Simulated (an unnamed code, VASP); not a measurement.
Ga3W: VASP beside the unnamed code

INCAR

```
PREC = Accurate
ENCUT = 600
EDIFF = 1E-6
ISMEAR = 0
SIGMA = 0.1
LREAL = F
LASPH = T
NELM = 80
ALGO = Fast
ISIF = 3
LWAVE = F
LCHARG = F
GGA = PE
IBRION = 2
NSW = 90
EDIFFG = -0.04
```

KPOINTS

```
regular mesh
0
Gamma
  3 3 4
```

The input POSCAR:

```
Ga3W
1.0
    6.4372860700      0.0000000000      0.0000000000
   -3.2186430400      5.5748532700      0.0000000000
    0.0000000000      0.0000000000      5.0791323100
Ga W
6 2
Direct
    0.3362817500      0.1681408700      0.7500000000
    0.8318591300      0.1681408700      0.7500000000
    0.8318591300      0.6637182500      0.7500000000
    0.6637182500      0.8318591300      0.2500000000
    0.1681408700      0.8318591300      0.2500000000
    0.1681408700      0.3362817500      0.2500000000
    0.6666666700      0.3333333300      0.2500000000
    0.3333333300      0.6666666700      0.7500000000
```

Input for the unnamed code:

```yaml
crystal:
  lattice:
    - [6.43728607, 0.0, 0.0]
    - [-3.21864304, 5.57485327, 0.0]
    - [0.0, 0.0, 5.07913231]
  atoms:
    - { symbol: Ga, position: [0.33628175, 0.16814087, 0.75] }
    - { symbol: Ga, position: [0.83185913, 0.16814087, 0.75] }
    - { symbol: Ga, position: [0.83185913, 0.66371825, 0.75] }
    - { symbol: Ga, position: [0.66371825, 0.83185913, 0.25] }
    - { symbol: Ga, position: [0.16814087, 0.83185913, 0.25] }
    - { symbol: Ga, position: [0.16814087, 0.33628175, 0.25] }
    - { symbol: W, position: [0.66666667, 0.33333333, 0.25] }
    - { symbol: W, position: [0.33333333, 0.66666667, 0.75] }
basis:
  ecutwfc: 420
kpoints:
  mp_grid: { grid: [3, 3, 4] }
hamiltonian:
  xc: pbe
scf:
  occupations: { method: gaussian, width: 0.1 }
  lower_state_search: "off"
output:
  forces: true
  stress: true
  eigenvalues: true
relax:
  adjacent_minimum: "off"
  f_tol: 0.04
  max_steps: 70
  cell: { stress_tol: 0.4 }
```

Change from the starting cell: species swapped into the Pr3Ho type (P6_3/mmc, No. 194).

Alike in both runs: task relaxation of cell and atoms; functional PBE; k mesh 3 × 3 × 4; occupations gaussian, width 0.1 eV; no spin polarisation.

|  | VASP | unnamed code |
| --- | --- | --- |
| version | VASP 6.6.1 | unnamed code |
| potentials or method | VASP PAW PBE potentials, release 64 (Ga_d, W_sv), cutoff 600 eV | scalar-relativistic, plane waves, PAW |
| valence electrons in the cell | 106 | 106 |

VASP gave:

* gap on the k mesh at the Fermi level, each at its own relaxed structure (eV): none
* relaxed volume (Å³/atom): 15.81
* relaxed cell length with the largest relative difference (Å): 4.849

Which values does the unnamed code return?

gap on the k mesh at the Fermi level, each at its own relaxed structure (eV): none; relaxed volume (Å³/atom): 15.77; relaxed cell length with the largest relative difference (Å): 4.837.

A gap of «none» marks a metal or a gap that the smearing closes.

The k mesh is coarse, so the values compare programs but aren't converged. Neither program's run includes spin-orbit coupling. Noted on VASP's run: the volume moved by over 15 %.

Cost of the runs:

|  | VASP | unnamed code |
| --- | --- | --- |
| wall time | not given | 20 s |
| run on | 1 core | 1 thread |
| processor | Intel Xeon Platinum 8488C (Sapphire Rapids) | Intel Xeon 6975P-C (Granite Rapids) |
| launch command | `mpirun -np 1 vasp_std > vasp.out` | `dft run input.yaml --threads 1 --pin off --max-ram 2560MiB --backend cpu --events-out ev --progress --plain --runs-dir out` |

Each time is that of a single run on a host shared with other jobs, which can slow it. The unnamed code's time covers its whole relaxation, of 6 steps. The unnamed code was a development build. These times show the scale of the cost.
